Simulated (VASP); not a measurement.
# ZrO2 (d.b) (Fm-3m) in VASP: a series of runs, part 2 of 2

VASP 6.6.1. Earlier steps stand in the parts before.

## Step 3: Single point, PBE+D3(BJ)

The input, INCAR:

```
PREC = Accurate
ENCUT = 600
EDIFF = 1E-6
ISMEAR = 0
SIGMA = 0.02
LREAL = False
LASPH = True
NELM = 120
ALGO = Normal
ISIF = 2
LWAVE = False
LCHARG = True
GGA = PE
IVDW = 12
LELF = True
LVHAR = True
NBANDS = 19
GGA_COMPAT = False
```

The input, KPOINTS:

```
Automatic mesh
0
Gamma
  8 8 8
```

The input, POSCAR:

```
ZrO2
1.0
    0.0000000000      2.5437752409      2.5437752409
    2.5437752409      0.0000000000      2.5437752409
    2.5437752409      2.5437752409      0.0000000000
Zr O
1 2
Direct
    0.0000000000      0.0000000000      0.0000000000
    0.2500000000      0.2500000000      0.2500000000
    0.7500000000      0.7500000000      0.7500000000
```

Potentials or basis: VASP PAW PBE potentials, release 64 (Zr_sv, O).

Command:

```
$ cat potpaw_PBE.64/Zr_sv/POTCAR potpaw_PBE.64/O/POTCAR > POTCAR
$ mpirun -np 1 vasp_std > vasp.out
```

OUTCAR:

```text
PREC = Accurate
   ENCUT = 600
   EDIFF = 1E-6
   ISMEAR = 0
   LREAL = False
   LASPH = True
   NELM = 120
   ISIF = 2
   GGA = PE
   IVDW = 12
 IVDW          = 12

 ion  position               nearest neighbor table
   1  0.000  0.000  0.000-   3 2.20   3 2.20   3 2.20   2 2.20   2 2.20   2 2.20   3 2.20   2 2.20

   2  0.250  0.250  0.250-   1 2.20   1 2.20   1 2.20   1 2.20
   3  0.750  0.750  0.750-   1 2.20   1 2.20   1 2.20   1 2.20

  LATTYP: Found a face centered cubic cell.
 ALAT       =     5.0875504818

  Lattice vectors:

 A1 = (   0.0000000000,   2.5437752409,   2.5437752409)
 A2 = (   2.5437752409,   0.0000000000,   2.5437752409)
 A3 = (   2.5437752409,   2.5437752409,   0.0000000000)

Analysis of symmetry for initial positions (statically):
=====================================================================
 Subroutine PRICEL returns:
 Original cell was already a primitive cell.

 Routine SETGRP: Setting up the symmetry group for a
 face centered cubic supercell.

 Subroutine GETGRP returns: Found 48 space group operations
 (whereof 48 operations were pure point group operations)
 out of a pool of 48 trial point group operations.

The static configuration has the point symmetry O_h .

Analysis of symmetry for dynamics (positions and initial velocities):
=====================================================================
 Subroutine PRICEL returns:
 Original cell was already a primitive cell.

 Routine SETGRP: Setting up the symmetry group for a
 face centered cubic supercell.

 Subroutine GETGRP returns: Found 48 space group operations
 (whereof 48 operations were pure point group operations)
 out of a pool of 48 trial point group operations.

The dynamic configuration has the point symmetry O_h .

 Subroutine INISYM returns: Found 48 space group operations
 (whereof 48 operations are pure point group operations),
 and found     1 'primitive' translations

----------------------------------------------------------------------------------------

                                     Primitive cell

  volume of cell :      32.9205

  direct lattice vectors                    reciprocal lattice vectors
     0.000000000  2.543775241  2.543775241    -0.196558246  0.196558246  0.196558246
     2.543775241  0.000000000  2.543775241     0.196558246 -0.196558246  0.196558246
     2.543775241  2.543775241  0.000000000     0.196558246  0.196558246 -0.196558246

  length of vectors
     3.597441445  3.597441445  3.597441445     0.340448869  0.340448869  0.340448869

  position of ions in fractional coordinates (direct lattice)
     0.000000000  0.000000000  0.000000000
     0.250000000  0.250000000  0.250000000
     0.750000000  0.750000000  0.750000000

  ion indices of the primitive-cell ions
   primitive index   ion index
                 1           1
                 2           2
                 3           3

----------------------------------------------------------------------------------------

 KPOINTS: Automatic mesh

Automatic generation of k-mesh.
 Grid dimensions read from file:
 generate k-points for:    8    8    8

 Generating k-lattice:

  Cartesian coordinates                     Fractional coordinates (reciprocal lattice)
    -0.024569781  0.024569781  0.024569781     0.125000000  0.000000000  0.000000000
     0.024569781 -0.024569781  0.024569781     0.000000000  0.125000000  0.000000000
     0.024569781  0.024569781 -0.024569781     0.000000000  0.000000000  0.125000000

  Length of vectors
     0.042556109  0.042556109  0.042556109

  Shift w.r.t. Gamma in fractional coordinates (k-lattice)
     0.000000000  0.000000000  0.000000000

 Subroutine IBZKPT returns following result:
 ===========================================

 Found     29 irreducible k-points:

 Following reciprocal coordinates:
            Coordinates               Weight
  0.000000  0.000000  0.000000      1.000000
  0.125000  0.000000  0.000000      8.000000
  0.250000  0.000000  0.000000      8.000000
  0.375000  0.000000  0.000000      8.000000
  0.500000  0.000000  0.000000      4.000000
  0.125000  0.125000  0.000000      6.000000
[... 16 lines left out ...]
  0.500000  0.250000  0.125000     48.000000
 -0.375000  0.250000  0.125000     24.000000
 [... further k-points ...]
   k-points           NKPTS =     29   k-points in BZ     NKDIM =     29   number of bands    NBANDS=     19
   number of dos      NEDOS =    301   number of ions     NIONS =      3
   total plane-waves  NPLWV =  27000
   dimension x,y,z NGX =    30 NGY =   30 NGZ =   30
   dimension x,y,z NGXF=    60 NGYF=   60 NGZF=   60
   ions per type =               1   2
   NGX,Y,Z   is equivalent  to a cutoff of  13.86, 13.86, 13.86 a.u.
   NGXF,Y,Z  is equivalent  to a cutoff of  27.73, 27.73, 27.73 a.u.
 SYSTEM =  unknown system
   PREC   = accura    normal or accurate (medium, high low for compatibility)
   ISTART =      0    job   : 0-new  1-cont  2-samecut
   ICHARG =      2    charge: 1-file 2-atom 10-const
   ISPIN  =      1    spin polarized calculation?
   LNONCOLLINEAR =      F non collinear calculations
   LSORBIT =      F    spin-orbit coupling
   LASPH  =      T    aspherical Exc in radial PAW
   ENCUT  =  600.0 eV  44.10 Ry    6.64 a.u.   7.18  7.18  7.18*2*pi/ulx,y,z
   NELM   =    120;   NELMIN=  2; NELMDL= -5     # of ELM steps
   EDIFF  = 0.1E-05   stopping-criterion for ELM
   LREAL  =      F    real-space projection
   EDIFFG = 0.1E-04   stopping-criterion for IOM
   NSW    =      0    number of steps for IOM
   IBRION =     -1    ionic relax: 0-MD 1-quasi-New 2-CG
   NFREE  =      0    steps in history (QN), initial steepest desc. (CG)
   ISIF   =      2    stress and relaxation
   ISYM   =      2    0-nonsym 1-usesym 2-fastsym
   POTIM  = 0.5000    time-step for ionic-motion
   TEBEG  =    0.0;   TEEND  =   0.0 temperature during run
   PSTRESS=    0.0 pullay stress
   NELECT =      24.0000    total number of electrons
   NUPDOWN=      -1.0000    fix difference up-down
   EMIN   =  10.00;   EMAX   =-10.00  energy-range for DOS
   EFERMI =   0.00;   METHOD = LEGACY
   ISMEAR =     0;   SIGMA  =   0.02  broadening in eV -4-tet -1-fermi 0-gaus
   EFERMI_NEDOS =   21; number of points for ismear=-14 and -15
   IALGO  =     38    algorithm
   IMIX   =      4    mixing-type and parameters
     AMIX     =   0.40;   BMIX     =  1.00
     AMIX_MAG =   1.60;   BMIX_MAG =  1.00
  volume/ion in A,a.u.               =      10.97        74.05
  Fermi-wavevector in a.u.,A,eV,Ry     =   1.473409  2.784338 29.537332  2.170933
  Thomas-Fermi vector in A             =   2.588305
   LORBIT       =      0    0 simple, 1 ext, 2 COOP (PROOUT), +10 PAW based schemes
   GGA     = PE    functional components
   LHFCALC =     F    Hartree Fock is set to
   AEXX    =    0.0000 exact exchange contribution
   IVDW    =    12    specifies the selected vdW correction
   LEPSILON=     F    determine dielectric tensor
   LRPA    =     F    only Hartree local field effects (RPA)
 non-spin polarized calculation
 Gauss-broadening in eV      SIGMA  =   0.02
  energy-cutoff  :      600.00
  volume of cell :       32.92
 maximum number of plane-waves:      1121
 NGX is ok and might be reduce to    30
   NGX = 15   NGY = 15   NGZ = 15

 number of electron      23.9999995 magnetization

 Free energy of the ion-electron system (eV)
  ---------------------------------------------------
  ext. energy  EPLUGINS =         0.00000000
  ---------------------------------------------------
  free energy    TOTEN  =       -28.56450815 eV

  energy without entropy =      -28.56450815  energy(sigma->0) =      -28.56450815

 E-fermi :   7.4495     XC(G=0): -11.7903

 val. band max:        7.2378692917   @ k =   0.5000   0.5000   0.0000
 cond. band min:      10.5959661612   @ k =   0.0000   0.0000   0.0000
 fundamental gap:      3.3580968696
 Fermi energy:         7.4495268457

 k-point     1 :       0.0000    0.0000    0.0000
  band No.  band energies     occupation
      1     -40.8429      2.00000
      2     -18.6634      2.00000
      3     -18.6634      2.00000
      4     -18.6634      2.00000
      5     -10.9648      2.00000
      6      -8.4027      2.00000
[... 11 lines left out ...]
     18      16.6223      0.00000
     19      21.6358      0.00000
[... 489 lines left out ...]
      3     -18.9406      2.00000
      4     -18.7737      2.00000
      5      -9.6081      2.00000
      6      -8.9888      2.00000
[... 11 lines left out ...]
     18      17.9174      0.00000
     19      21.8424      0.00000

 [... further k-points ...]

------------------------ aborting loop because EDIFF is reached ----------------------------------------

 Edisp (eV)   -0.80223

 E8    (eV) :    -0.3429

  FORCE on cell =-STRESS in cart. coord.  units (eV):
  Direction    XX          YY          ZZ          XY          YZ          ZX
  --------------------------------------------------------------------------------------
  -------------------------------------------------------------------------------------
  Total       0.01823     0.01823     0.01823    -0.00000     0.00000     0.00000
  in kB       0.88709     0.88709     0.88709    -0.00000     0.00000     0.00000
  external pressure =        0.89 kB  Pullay stress =        0.00 kB

 VOLUME and BASIS-vectors are now :
 -----------------------------------------------------------------------------
  energy-cutoff  :      600.00
  volume of cell :       32.92
      direct lattice vectors                 reciprocal lattice vectors
     0.000000000  2.543775241  2.543775241    -0.196558246  0.196558246  0.196558246
     2.543775241  0.000000000  2.543775241     0.196558246 -0.196558246  0.196558246
     2.543775241  2.543775241  0.000000000     0.196558246  0.196558246 -0.196558246

 POSITION                                       TOTAL-FORCE (eV/Angst)
 -----------------------------------------------------------------------------------
      0.00000      0.00000      0.00000        -0.000000     -0.000000     -0.000000
      1.27189      1.27189      1.27189        -0.000000     -0.000000      0.000000
      3.81566      3.81566      3.81566         0.000000      0.000000     -0.000000
 -----------------------------------------------------------------------------------
    total drift:                                0.000000     -0.000000      0.000000

  FREE ENERGIE OF THE ION-ELECTRON SYSTEM (eV)
  ---------------------------------------------------
  free  energy   TOTEN  =       -29.3667387148 eV

  energy  without entropy=      -29.3667387148  energy(sigma->0) =      -29.36673871
```

OSZICAR:

```text
N       E                     dE             d eps       ncg     rms          rms(c)
DAV:   1     0.194797603347E+03    0.19480E+03   -0.15574E+04  1110   0.145E+03
DAV:   2    -0.243486958683E+02   -0.21915E+03   -0.21208E+03  1297   0.361E+02
DAV:   3    -0.345986571243E+02   -0.10250E+02   -0.10186E+02  1550   0.743E+01
DAV:   4    -0.348959707839E+02   -0.29731E+00   -0.29665E+00  1509   0.958E+00
DAV:   5    -0.349002257147E+02   -0.42549E-02   -0.42544E-02  1350   0.110E+00    0.243E+01
DAV:   6    -0.286586840864E+02    0.62415E+01   -0.23123E+01  1191   0.396E+01    0.840E+00
DAV:   7    -0.285957604317E+02    0.62924E-01   -0.97671E-01  1325   0.773E+00    0.680E+00
DAV:   8    -0.285843180342E+02    0.11442E-01   -0.37226E-01  1207   0.571E+00    0.304E+00
DAV:   9    -0.285634674523E+02    0.20851E-01   -0.58773E-02  1205   0.218E+00    0.328E-01
DAV:  10    -0.285647181451E+02   -0.12507E-02   -0.66018E-03  1291   0.762E-01    0.366E-01
DAV:  11    -0.285644804959E+02    0.23765E-03   -0.89870E-04  1204   0.304E-01    0.457E-02
DAV:  12    -0.285645186527E+02   -0.38157E-04   -0.89031E-05  1226   0.732E-02    0.621E-02
DAV:  13    -0.285645073560E+02    0.11297E-04   -0.42456E-05  1319   0.523E-02    0.718E-03
DAV:  14    -0.285645085434E+02   -0.11874E-05   -0.43520E-06  1256   0.211E-02    0.128E-02
DAV:  15    -0.285645081473E+02    0.39610E-06   -0.10679E-06   963   0.959E-03
   1 F= -.29366739E+02 E0= -.29366739E+02  d E =-.151529E-52
```

stdout:

```text
POSCAR found type information on POSCAR ZrO
 POSCAR found :  2 types and       3 ions
 scaLAPACK will be used
 LDA part: xc-table for (Slater+PW92), standard interpolation
 POSCAR, INCAR and KPOINTS ok, starting setup
 FFT: planning ... GRIDC
 FFT: planning ... GRID_SOFT
 FFT: planning ... GRID
 WAVECAR not read
 entering main loop
```

It took 22 s on 1 thread of Intel Xeon Platinum 8375C at 2.90GHz (Ice Lake), shared host; peak memory 0.19 GiB.

Results:

```
Free energy                : -29.3667 eV
Pressure                   : 0.1 GPa
Band gap on the k mesh     : 3.36 eV, indirect (least direct gap 3.80 eV)
Dispersion energy per atom : -0.267 eV
```

Levels at points of the mesh, in eV from the valence-band top:
```csv
k point,band 9,band 10,band 11,band 12,band 13,band 14,band 15,band 16
"(0.00, 0.00, 0.00)",-5.24,-0.53,-0.53,-0.53,3.36,3.36,6.59,9.38
"(0.50, 0.00, 0.00)",-2.53,-2.47,-1.64,-1.64,4.00,4.00,6.10,8.48
"(0.50, 0.50, 0.00)",-3.15,-1.51,-1.51,0.00,3.80,4.75,5.84,7.29
```
